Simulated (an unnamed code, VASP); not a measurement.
**BaTe in VASP and in the unnamed code**

```xyz
2
Lattice="0.0000 3.5324 3.5324 3.6744 0.0000 3.5324 3.6744 3.5324 0.0000" Properties=species:S:1:pos:R:3 pbc="T T T"
Ba    0.0000    0.0000    0.0000
Te    3.6744    3.5324    3.5324
```

Change from the starting cell: uniaxial_x strain +4.0%.

Alike in both runs: task single point; functional r2SCAN; k mesh 6 × 6 × 6; no spin polarisation.

```csv
,VASP,unnamed code
version,VASP 6.6.1,unnamed code
potentials or method,"VASP PAW PBE potentials, release 64 (Ba_sv, Te)","plane waves, PAW"
plane-wave cutoff (eV),520,500
occupations,"gaussian, width 0.01 eV",fixed
valence electrons in the cell,16,26
```

```tsv
	VASP	unnamed code	unnamed code less VASP
gap on the k mesh at the Fermi level (eV)	1.98	2.05	+0.068
pressure (GPa)	-0.7	-1.0	-0.28
traceless stress, the component that is largest in VASP (GPa)	-1.33	-1.25	+0.080
```

VASP's potentials were made for PBE, not for r2SCAN. VASP's potentials hold 16 valence electrons a cell and the unnamed code's 26, so a difference there can come from the potentials and not from the codes.

Neither program's run includes spin-orbit coupling.
